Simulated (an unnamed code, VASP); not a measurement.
# Sr2TlO2: VASP beside the unnamed code

File INCAR:

```
SYSTEM = Sr2TlO2
PREC     = Accurate       ! precision mode
ENCUT    = 600            ! plane-wave cutoff, eV
EDIFF    = 1E-7           ! SCF threshold, eV
ISMEAR   = 0              ! smearing method
SIGMA    = 0.1            ! smearing width, eV
LREAL    = .FALSE.        ! projectors in reciprocal space
LASPH    = .TRUE.         ! aspherical terms in the spheres
NELM     = 120            ! most SCF steps
ALGO     = Normal         ! electronic algorithm
ISIF     = 3              ! what is computed and relaxed
LWAVE    = .FALSE.        ! write WAVECAR
LCHARG   = .FALSE.        ! write CHGCAR
GGA      = PE             ! functional
IBRION   = 2              ! ionic algorithm
NSW      = 100            ! ionic steps
EDIFFG   = -0.01          ! ionic threshold
GGA_COMPAT= .FALSE.      
NELMIN   = 4
```

Contents of KPOINTS:

```
regular mesh
0
G
  12 12 4
  0 0 0
```

The input POSCAR:

```
Sr2TlO2
1.0
    4.1249507456      0.0000000000      0.0000000000
   -2.0624753728      3.5723121351      0.0000000000
    0.0000000000      0.0000000000      9.1688493164
Sr Tl O
2 1 2
Direct
    0.3333333333      0.6666666667      0.3553432180
    0.6666666667      0.3333333333      0.6446567820
    0.0000000000      0.0000000000      0.0000000000
    0.3333333333      0.6666666667      0.6277215083
    0.6666666667      0.3333333333      0.3722784917
```

Input for the unnamed code:

```yaml
crystal:
  lattice:
    - [4.1249507456, 0.0, 0.0]
    - [-2.0624753728, 3.5723121351, 0.0]
    - [0.0, 0.0, 9.1688493164]
  atoms:
    - { symbol: Sr, position: [0.3333333333, 0.6666666667, 0.355343218] }
    - { symbol: Sr, position: [0.6666666667, 0.3333333333, 0.644656782] }
    - { symbol: Tl, position: [0.0, 0.0, 0.0] }
    - { symbol: O, position: [0.3333333333, 0.6666666667, 0.6277215083] }
    - { symbol: O, position: [0.6666666667, 0.3333333333, 0.3722784917] }
basis:
  ecutwfc: 420
kpoints:
  mp_grid: { grid: [12, 12, 4] }
hamiltonian:
  xc: pbe
scf:
  occupations: { method: gaussian, width: 0.1 }
output:
  forces: true
  stress: true
  eigenvalues: true
relax:
  adjacent_minimum: "off"
  f_tol: 0.01
  max_steps: 80
  cell: { stress_tol: 0.05 }
```

Alike in both runs: task relaxation of cell and atoms; functional PBE; k mesh 12 × 12 × 4; occupations gaussian, width 0.1 eV; no spin polarisation.

```csv
,VASP,unnamed code
version,VASP 6.6.1,unnamed code
potentials or method,"VASP PAW PBE potentials, release 64 (Sr_sv, Tl_d, O)","scalar-relativistic, plane waves, PAW"
plane-wave cutoff (eV),600,420
valence electrons in the cell,45,45
```

|  | VASP | unnamed code | unnamed code less VASP |
| --- | --- | --- | --- |
| gap on the k mesh at the Fermi level, each at its own relaxed structure (eV) | none | none | - |
| relaxed volume (Å³/atom) | 27.22 | 27.19 | -0.030 |
| relaxed length of the cell vector where the two differ most in proportion (Å) | 9.184 | 9.220 | +0.0362 |

A gap of «none» marks a metal or a gap that the smearing closes.

Neither program's run includes spin-orbit coupling.

Run times:

|  | VASP | unnamed code |
| --- | --- | --- |
| wall time | not given | 72 s |
| run on | 1 core | 1 thread |
| processor | Intel Xeon 6975P-C (Granite Rapids) | Arm Neoverse V1 |
| launch command | `mpirun -np 1 vasp_std > vasp.out` | `dft run input.yaml --threads 1 --pin off --max-ram 2560MiB --backend cpu --events-out ev --progress --plain --runs-dir out` |

Each time is that of a single run on a shared host, so it is rough. The unnamed code's time covers its whole relaxation, of 5 steps. The unnamed code was a development build.
